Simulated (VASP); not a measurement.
A run of VASP 6.6.1:

File INCAR:

```
PREC = Accurate
ENCUT = 520
EDIFF = 1E-7
ISMEAR = 0
SIGMA = 0.1
LREAL = F
LASPH = T
NELM = 80
ALGO = Normal
ISIF = 2
LWAVE = F
LCHARG = F
LDIPOL = T
IDIPOL = 3
DIPOL = 0.5 0.5 0.479
GGA = PS
NBANDS = 38
```

The input KPOINTS:

```
Automatic mesh
0
Gamma
  10 7 1
```

POSCAR

```
Al4Ni4N
1.0
    2.8621655562      0.0000000000      0.0000000000
    0.0000000000      4.0477133473      0.0000000000
    0.0000000000      0.0000000000     25.0715700210
Al Ni N
4 4 1
Direct
    0.0000000000      0.5000000000      0.3390294263
    0.0000000000      0.0000000000      0.4197525989
    0.0000000000      0.5260402354      0.4979353133
    0.0000000000     -0.0077179595      0.5969164835
    0.5000000000      0.0000000000      0.3390294263
    0.5000000000      0.5000000000      0.4197525989
    0.5000000000      0.0239442621      0.5026082359
    0.5000000000      0.5276845987      0.5719449458
    0.5000000000      0.2122385889      0.6213666571
```

Potentials or basis: VASP PAW PBE potentials, release 64 (Al, Ni, N).

Launch:

```bash
$ cat potpaw_PBE.64/Al/POTCAR potpaw_PBE.64/Ni/POTCAR potpaw_PBE.64/N/POTCAR > POTCAR
$ mpirun -np 1 vasp_std > vasp.out
```

Hardware: 1 thread of Intel Xeon 8481C (shared host).

Task: How long does it take, and how much memory?

Result: Run time: 10 min on 1 thread of Intel Xeon 8481C, with other jobs on the host, peak memory 0.49 GiB. Counts: scf iterations 36, k points 24.
